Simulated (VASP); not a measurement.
# LiGaO (P6/mmm) in VASP: further runs, part 2 of 2

VASP 6.6.1. The steps go on from the part before.

## (3) Single point, PBE

Input file INCAR:

```
ALGO = Fast ; EDIFF = 1E-6
ENCUT = 520 ; GGA = PE
ISIF = 2 ; ISMEAR = 0
LASPH = T ; LCHARG = T
LELF = T ; LREAL = F
LVHAR = T ; LWAVE = F
NBANDS = 31 ; NELM = 100
PREC = Accurate ; SIGMA = 0.1
```

Input file KPOINTS:

```
k-points
0
Gamma
  12 12 10
```

Input file POSCAR:

```
LiGaO
1.0
    4.7315088985      0.0000000000      0.0000000000
   -2.3657544492      4.0976069043      0.0000000000
    0.0000000000      0.0000000000      3.9957842821
Li Ga O
2 2 2
Direct
    0.0000000000      0.0000000000      0.0000000000
    0.0000000000      0.0000000000      0.5000000000
    0.3333333333      0.6666666667      0.5000000000
    0.6666666667      0.3333333333      0.5000000000
    0.3333333333      0.6666666667      0.0000000000
    0.6666666667      0.3333333333      0.0000000000
```

Potentials or basis: VASP PAW PBE potentials, release 64 (Li_sv, Ga_d, O).

Command:

```bash
$ cat potpaw_PBE.64/Li_sv/POTCAR potpaw_PBE.64/Ga_d/POTCAR potpaw_PBE.64/O/POTCAR > POTCAR
$ mpirun -np 1 vasp_std > vasp.out
```

OUTCAR:

```text
EDIFF = 1E-6
   ENCUT = 520
   GGA = PE
   ISIF = 2
   ISMEAR = 0
   LASPH = T
   LREAL = F
   NELM = 100
   PREC = Accurate

 ion  position               nearest neighbor table
   1  0.000  0.000  0.000-   2 2.00   2 2.00
   2  0.000  0.000  0.500-   1 2.00   1 2.00   4 2.73   3 2.73   3 2.73   4 2.73   4 2.73   3 2.73

   3  0.333  0.667  0.500-   5 2.00   5 2.00   4 2.73   2 2.73   4 2.73   2 2.73   2 2.73   4 2.73

   4  0.667  0.333  0.500-   6 2.00   6 2.00   3 2.73   2 2.73   3 2.73   2 2.73   2 2.73   3 2.73

   5  0.333  0.667  0.000-   3 2.00   3 2.00
   6  0.667  0.333  0.000-   4 2.00   4 2.00

  LATTYP: Found a hexagonal cell.
 ALAT       =     4.7315088985
 C/A-ratio  =     0.8445052874

  Lattice vectors:

 A1 = (   4.7315088985,   0.0000000000,   0.0000000000)
 A2 = (  -2.3657544492,   4.0976069043,   0.0000000000)
 A3 = (   0.0000000000,   0.0000000000,   3.9957842821)

Analysis of symmetry for initial positions (statically):
=====================================================================
 Subroutine PRICEL returns:
 Original cell was already a primitive cell.

 Routine SETGRP: Setting up the symmetry group for a
 hexagonal supercell.

 Subroutine GETGRP returns: Found 24 space group operations
 (whereof 24 operations were pure point group operations)
 out of a pool of 24 trial point group operations.

The static configuration has the point symmetry D_6h.

Analysis of symmetry for dynamics (positions and initial velocities):
=====================================================================
 Subroutine PRICEL returns:
 Original cell was already a primitive cell.

 Routine SETGRP: Setting up the symmetry group for a
 hexagonal supercell.

 Subroutine GETGRP returns: Found 24 space group operations
 (whereof 24 operations were pure point group operations)
 out of a pool of 24 trial point group operations.

The dynamic configuration has the point symmetry D_6h.

 Subroutine INISYM returns: Found 24 space group operations
 (whereof 24 operations are pure point group operations),
 and found     1 'primitive' translations

----------------------------------------------------------------------------------------

                                     Primitive cell

  volume of cell :      77.4697

  direct lattice vectors                    reciprocal lattice vectors
     4.731508898  0.000000000  0.000000000     0.211349069  0.122022442  0.000000000
    -2.365754449  4.097606904  0.000000000     0.000000000  0.244044884  0.000000000
     0.000000000  0.000000000  3.995784282     0.000000000  0.000000000  0.250263760

  length of vectors
     4.731508898  4.731508898  3.995784282     0.244044884  0.244044884  0.250263760

  position of ions in fractional coordinates (direct lattice)
     0.000000000  0.000000000  0.000000000
     0.000000000  0.000000000  0.500000000
     0.333333333  0.666666667  0.500000000
[... 33 lines left out ...]

 Subroutine IBZKPT returns following result:
 ===========================================

 Found    114 irreducible k-points:

 Following reciprocal coordinates:
            Coordinates               Weight
  0.000000  0.000000  0.000000      1.000000
  0.083333  0.000000  0.000000      6.000000
  0.166667  0.000000  0.000000      6.000000
  0.250000 -0.000000  0.000000      6.000000
  0.333333  0.000000  0.000000      6.000000
  0.416667  0.000000  0.000000      6.000000
[... 16 lines left out ...]
  0.250000 -0.000000  0.100000     12.000000
  0.333333  0.000000  0.100000     12.000000
 [... further k-points ...]
   k-points           NKPTS =    114   k-points in BZ     NKDIM =    114   number of bands    NBANDS=     31
   number of dos      NEDOS =    301   number of ions     NIONS =      6
   total plane-waves  NPLWV =  38880
   dimension x,y,z NGX =    36 NGY =   36 NGZ =   30
   dimension x,y,z NGXF=    72 NGYF=   72 NGZF=   60
   ions per type =               2   2   2
   NGX,Y,Z   is equivalent  to a cutoff of  12.65, 12.65, 12.48 a.u.
   NGXF,Y,Z  is equivalent  to a cutoff of  25.30, 25.30, 24.96 a.u.
 SYSTEM =  unknown system
   PREC   = accura    normal or accurate (medium, high low for compatibility)
   ISTART =      0    job   : 0-new  1-cont  2-samecut
   ICHARG =      2    charge: 1-file 2-atom 10-const
   ISPIN  =      1    spin polarized calculation?
   LNONCOLLINEAR =      F non collinear calculations
   LSORBIT =      F    spin-orbit coupling
   LASPH  =      T    aspherical Exc in radial PAW
   ENCUT  =  520.0 eV  38.22 Ry    6.18 a.u.   8.80  8.80  7.43*2*pi/ulx,y,z
   NELM   =    100;   NELMIN=  2; NELMDL= -5     # of ELM steps
   EDIFF  = 0.1E-05   stopping-criterion for ELM
   LREAL  =      F    real-space projection
   EDIFFG = 0.1E-04   stopping-criterion for IOM
   NSW    =      0    number of steps for IOM
   IBRION =     -1    ionic relax: 0-MD 1-quasi-New 2-CG
   NFREE  =      0    steps in history (QN), initial steepest desc. (CG)
   ISIF   =      2    stress and relaxation
   ISYM   =      2    0-nonsym 1-usesym 2-fastsym
   POTIM  = 0.5000    time-step for ionic-motion
   TEBEG  =    0.0;   TEEND  =   0.0 temperature during run
   PSTRESS=    0.0 pullay stress
   NELECT =      44.0000    total number of electrons
   NUPDOWN=      -1.0000    fix difference up-down
   EMIN   =  10.00;   EMAX   =-10.00  energy-range for DOS
   EFERMI =   0.00;   METHOD = LEGACY
   ISMEAR =     0;   SIGMA  =   0.10  broadening in eV -4-tet -1-fermi 0-gaus
   EFERMI_NEDOS =   21; number of points for ismear=-14 and -15
   IALGO  =     68    algorithm
   IMIX   =      4    mixing-type and parameters
     AMIX     =   0.40;   BMIX     =  1.00
     AMIX_MAG =   1.60;   BMIX_MAG =  1.00
  volume/ion in A,a.u.               =      12.91        87.13
  Fermi-wavevector in a.u.,A,eV,Ry     =   1.355757  2.562008 25.008542  1.838076
  Thomas-Fermi vector in A             =   2.482817
   LORBIT       =      0    0 simple, 1 ext, 2 COOP (PROOUT), +10 PAW based schemes
   GGA     = PE    functional components
   LHFCALC =     F    Hartree Fock is set to
   AEXX    =    0.0000 exact exchange contribution
   IVDW    =     0    specifies the selected vdW correction
   LEPSILON=     F    determine dielectric tensor
   LRPA    =     F    only Hartree local field effects (RPA)
 non-spin polarized calculation
 RMM-DIIS sequential band-by-band and
 Gauss-broadening in eV      SIGMA  =   0.10
  energy-cutoff  :      520.00
  volume of cell :       77.47
 maximum number of plane-waves:      2106
 NGX is ok and might be reduce to    36
   NGX = 17   NGY = 17   NGZ = 15

 number of electron      43.9999995 magnetization

 Free energy of the ion-electron system (eV)
  ---------------------------------------------------
  ext. energy  EPLUGINS =         0.00000000
  ---------------------------------------------------
  free energy    TOTEN  =       -21.29233775 eV

  energy without entropy =      -21.28125797  energy(sigma->0) =      -21.28679786

 E-fermi :   3.5896     XC(G=0): -10.1466

 val. band max:        3.5750104289   @ k =   0.2500   0.1667   0.2000
 cond. band min:       3.6004110735   @ k =   0.2500   0.0833   0.3000
 fundamental gap:      0.0254006446
 Fermi energy:         3.5895854243

 k-point     1 :       0.0000    0.0000    0.0000
  band No.  band energies     occupation
      1     -44.2501      2.00000
      2     -43.8226      2.00000
      3     -14.3178      2.00000
      4     -13.5142      2.00000
      5     -10.7823      2.00000
      6     -10.7823      2.00000
[... 805 lines left out ...]
     30      12.6601      0.00000
     31      13.1474      0.00000

 [... further k-points ...]

------------------------ aborting loop because EDIFF is reached ----------------------------------------

  FORCE on cell =-STRESS in cart. coord.  units (eV):
  Direction    XX          YY          ZZ          XY          YZ          ZX
  --------------------------------------------------------------------------------------
  -------------------------------------------------------------------------------------
  Total       -0.0067514     -0.0067514      0.4013862     -0.0000000      0.0000000      0.0000000
  in kB       -0.1396273     -0.1396273      8.3012040     -0.0000000      0.0000000      0.0000000
  external PRESSURE =       2.6739831 kB  Pullay stress =       0.0000000 kB

 VOLUME and BASIS-vectors are now :
 -----------------------------------------------------------------------------
  energy-cutoff  :      520.00
  volume of cell :       77.47
      direct lattice vectors                 reciprocal lattice vectors
     4.731508898  0.000000000  0.000000000     0.211349069  0.122022442  0.000000000
    -2.365754449  4.097606904  0.000000000     0.000000000  0.244044884  0.000000000
     0.000000000  0.000000000  3.995784282     0.000000000  0.000000000  0.250263760

 POSITION                                       TOTAL-FORCE (eV/Angst)
 -----------------------------------------------------------------------------------
      0.00000      0.00000      0.00000         0.000000      0.000000      0.000000
      0.00000      0.00000      1.99789         0.000000      0.000000      0.000000
     -0.00000      2.73174      1.99789         0.000000     -0.000000      0.000000
      2.36575      1.36587      1.99789        -0.000000      0.000000      0.000000
     -0.00000      2.73174      0.00000        -0.000000      0.000000      0.000000
      2.36575      1.36587      0.00000         0.000000     -0.000000     -0.000000
 -----------------------------------------------------------------------------------
    total drift:                                0.000000      0.000000     -0.000000

  FREE ENERGIE OF THE ION-ELECTRON SYSTEM (eV)
  ---------------------------------------------------
  free  energy   TOTEN  =       -21.2923377507 eV

  energy  without entropy=      -21.2812579681  energy(sigma->0) =      -21.28679786
```

OSZICAR:

```text
N       E                     dE             d eps       ncg     rms          rms(c)
DAV:   1     0.396519559171E+03    0.39652E+03   -0.20154E+04  7721   0.221E+03
DAV:   2     0.393572405857E+02   -0.35716E+03   -0.33556E+03  7572   0.553E+02
DAV:   3    -0.191606395163E+02   -0.58518E+02   -0.56798E+02  8342   0.157E+02
[... 32 lines left out ...]
RMM:  36    -0.212923328690E+02   -0.16898E-05   -0.19494E-05  7602   0.173E-02    0.169E-02
RMM:  37    -0.212923341618E+02   -0.12929E-05   -0.14916E-05  7467   0.162E-02    0.170E-02
RMM:  38    -0.212923356229E+02   -0.14610E-05   -0.13525E-05  8401   0.159E-02    0.136E-02
RMM:  39    -0.212923368777E+02   -0.12548E-05   -0.10263E-05  8443   0.153E-02    0.107E-02
RMM:  40    -0.212923377507E+02   -0.87305E-06   -0.92748E-06  7285   0.140E-02
   1 F= -.21292338E+02 E0= -.21286798E+02  d E =-.110798E-01
```

stdout:

```text
POSCAR found type information on POSCAR LiGaO
 POSCAR found :  3 types and       6 ions
 scaLAPACK will be used
 LDA part: xc-table for (Slater+PW92), standard interpolation
 POSCAR, INCAR and KPOINTS ok, starting setup
 FFT: planning ... GRIDC
 FFT: planning ... GRID_SOFT
 FFT: planning ... GRID
 WAVECAR not read
 entering main loop
WARNING in EDDRMM: call to ZHEGV failed, returncode =   8  4     22
WARNING in EDDRMM: call to ZHEGV failed, returncode =   8  4     18
WARNING in EDDRMM: call to ZHEGV failed, returncode =   8  4      3
WARNING in EDDRMM: call to ZHEGV failed, returncode =   6  3      3
WARNING in EDDRMM: call to ZHEGV failed, returncode =   8  4      4
WARNING in EDDRMM: call to ZHEGV failed, returncode =   8  4      4
WARNING in EDDRMM: call to ZHEGV failed, returncode =   6  3      4
WARNING in EDDRMM: call to ZHEGV failed, returncode =   6  3      3
WARNING in EDDRMM: call to ZHEGV failed, returncode =   6  3     14
WARNING in EDDRMM: call to ZHEGV failed, returncode =   6  3     21
WARNING in EDDRMM: call to ZHEGV failed, returncode =   6  3      4
WARNING in EDDRMM: call to ZHEGV failed, returncode =   8  4     27
WARNING in EDDRMM: call to ZHEGV failed, returncode =   6  3     28
WARNING in EDDRMM: call to ZHEGV failed, returncode =   8  4     23
WARNING in EDDRMM: call to ZHEGV failed, returncode =   8  4     19
WARNING in EDDRMM: call to ZHEGV failed, returncode =   6  3     21
WARNING in EDDRMM: call to ZHEGV failed, returncode =   8  4     21
```

Wall time 16 min (1 thread of Oxide Virtual Turin-like, shared host); peak memory 0.33 GiB.

Results:

* Free energy: -21.2923 eV
* Band gap on the k mesh: zero (bands 22 and 23 overlap by 2.70 eV)

Levels at points of the mesh, in eV from the Fermi level:
```
           k point  band 19  band 20  band 21  band 22  band 23  band 24  band 25  band 26
(0.00, 0.00, 0.00)    -3.43    -1.90    -1.90     1.88     2.46     2.46     2.50     2.50
(0.50, 0.00, 0.00)    -4.16    -1.40    -1.14    -0.85     0.91     1.96     3.05     6.48
(0.00, 0.00, 0.50)    -1.23    -1.23     0.30     0.71     0.71     1.51     1.87     1.87
(0.50, 0.00, 0.50)    -1.32    -1.21    -1.12    -0.60     0.55     3.55     3.57     4.80
```

Caveat: the cutoff is under 1.25 times the usual one of these potentials, so pressure, stress and relaxed cells hold a basis-set (Pulay) error.

The gap in the log of VASP goes by the Fermi energy; the results here count the filled bands.